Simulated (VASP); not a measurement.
## MgSe: single point with PBE+D3(BJ)

System: MgSe, a slab with vacuum.

```
Mg Se
1.0
     3.86200    0.00000    0.00000
    -1.93100    3.34459    0.00000
     0.00000    0.00000   28.00000
Mg Se
1 1
Cartesian
  0.0000 2.2297 14.2145
  1.9310 1.1149 13.7855
```

```
Program                : VASP 6.6.1
Task                   : single point
Functional             : PBE
Dispersion             : D3(BJ)
Potentials or basis    : VASP PAW PBE potentials, release 64 (Mg, Se)
Cutoff                 : 520 eV
k mesh                 : 6 × 6 × 1
Occupations            : gaussian, width 0.02 eV
Spin                   : no spin polarisation
Dipole correction      : yes
Further INCAR settings : ALGO = Normal; EDIFF = 1e-06; NBANDS = 11; NELMDL = -8
```

```
Largest force              : 0.688 eV/Å
Band gap on the k mesh     : 3.29 eV
Dispersion energy per atom : -0.155 eV
```

Forces in eV/Å, atoms in the order of the input:
```
Mg   0.000  0.000  0.688
Se   0.000  0.000 -0.688
```

Levels at points of the mesh, in eV from the valence-band top:
```csv
k point,band 1,band 2,band 3,band 4,band 5,band 6,band 7,band 8,band 9
"(0.00, 0.00, 0.00)",-11.63,-1.47,0.00,0.00,3.29,4.84,5.24,5.95,6.30
"(0.50, 0.00, 0.00)",-10.92,-3.28,-0.71,-0.28,4.50,5.06,7.19,7.77,8.32
```

Run time: 75 s on 1 thread of Intel Xeon 8481C, on a shared host, peak memory 0.46 GiB.
